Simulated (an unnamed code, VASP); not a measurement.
## Two plane-wave programs on CsTl

```
Cs Tl
1.0
     4.59030    0.00000    0.00000
     0.00000    4.59030    0.00000
     0.00000    0.00000    4.79971
Cs Tl
1 1
Direct
  0.50000 0.50000 0.50000
  0.00000 0.00000 0.00000
```

Alike in both runs: functional PBE; k mesh 14 × 14 × 12; occupations gaussian, width 0.1 eV; no spin polarisation.

The unnamed code relaxed the structure, and its values are those at the end. VASP's run is a single point on that final structure, the one shown.

```csv
,VASP,unnamed code
version,VASP 6.6.1,unnamed code
potentials or method,"VASP PAW PBE potentials, release 64 (Cs_sv, Tl_d)","scalar-relativistic, plane waves, PAW"
plane-wave cutoff (eV),520,420
valence electrons in the cell,22,22
```

|  | VASP | unnamed code | unnamed code less VASP |
| --- | --- | --- | --- |
| gap on the k mesh at the Fermi level (eV) | none | none | - |
| pressure (GPa) | 0.0 | 0.0 | +0.01 |

A gap of «none» marks a metal or a gap that the smearing closes.

Neither program's run includes spin-orbit coupling.

Time and hardware:

- unnamed code: 236 s of wall time on 1 thread of an Arm Neoverse V1, started by `dft run input.yaml --threads 1 --pin off --max-ram 2560MiB --backend cpu --events-out ev --progress --plain --runs-dir out`.

Each time is that of a single run on a shared host, so it is rough. The unnamed code's time covers its whole relaxation, of 11 steps. The unnamed code was a development build. These times show the scale of the cost.
